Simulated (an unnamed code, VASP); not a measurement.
# Two plane-wave programs on MnS

```
Mn S
1.0
     3.00955    0.05391   -0.00232
     0.05391    3.05967    0.00297
    -0.00232    0.00297    3.03399
Mn S
1 1
Cartesian
  1.5040 1.4201 1.5005
  2.9815 0.1378 0.0176
```

Alike in both runs: task single point; functional PBEsol; k mesh 7 × 6 × 7; occupations methfessel-paxton of order 1, width 0.1 eV; collinear spin; Hubbard terms Mn d U = 2.9 eV, J = 0.9 eV.

|  | VASP | unnamed code |
| --- | --- | --- |
| version | VASP 6.6.1 | unnamed code |
| potentials or method | VASP PAW PBE potentials, release 64 (Mn_sv, S), cutoff 680 eV | plane waves, PAW |
| valence electrons in the cell | 21 | 21 |

The unnamed code gave:

```
pressure (GPa)                                                : 10.6
traceless stress, the component that is largest in VASP (GPa) : 0.63
rms of the force components (eV/Å)                            : 0.215
net moment per atom (μB)                                      : 2.04
size of the moment on the site where the two differ most (μB) : 3.82
```

**Question.** What did VASP give for the same quantities?

**Answer.** Pressure (GPa): 7.7; traceless stress, the component that is largest in VASP (GPa): 0.99; rms of the force components (eV/Å): 0.187; net moment per atom (μB): 1.99; size of the moment on the site where the two differ most (μB): 3.76.

VASP's potentials were made for PBE, not for PBEsol. Site moments also hang on the region over which each program counts them. The programs project onto different local orbitals, so the same U acts differently, and such runs can settle in different states. Atom by atom the forces differ by 0.030 eV/Å (rms over components). The unnamed code's warnings: filled band counts differ across k points, stability check not made, stress scf threshold loose.
